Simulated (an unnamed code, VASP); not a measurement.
**Two plane-wave programs on Ir**

```xyz
2
Lattice="2.5891 0.0000 0.0000 -1.2946 2.2423 0.0000 0.0000 0.0000 5.0390" Properties=species:S:1:pos:R:3 pbc="T T T"
Ir    1.2946    0.7474    3.7793
Ir    0.0000    1.4948    1.2598
```

Alike in both runs: task single point; functional PBE; k mesh 24 × 24 × 12; occupations gaussian, width 0.15 eV; no spin polarisation.

|  | VASP | unnamed code |
| --- | --- | --- |
| version | VASP 6.6.1 | unnamed code |
| potentials or method | VASP PAW PBE potentials, release 64 (Ir) | scalar-relativistic, plane waves, PAW |
| plane-wave cutoff (eV) | 520 | 420 |
| valence electrons in the cell | 18 | 34 |

VASP gave:

```
gap on the k mesh at the Fermi level (eV)                     : none
pressure (GPa)                                                : 13.8
traceless stress, the component that is largest in VASP (GPa) : -45.19
```

**Question.** Which values does the unnamed code return?

**Answer.** gap on the k mesh at the Fermi level (eV): none; pressure (GPa): 13.2; traceless stress, the component that is largest in VASP (GPa): -45.11.

A gap of «none» marks a metal or a gap that the smearing closes. VASP's potentials hold 18 valence electrons a cell and the unnamed code's 34, so a difference there can come from the potentials and not from the codes.

Neither program's run includes spin-orbit coupling.

How long it took:

- unnamed code: 22 s of wall time on 1 thread of an AMD EPYC (Zen 3), started by `dft run input.yaml --threads 1 --pin off --max-ram 2560MiB --backend cpu --events-out ev --progress --plain --runs-dir out`.

Each time is that of a single run on a host shared with other jobs, which can slow it. A time includes anything else that the run computed. The unnamed code was a development build.
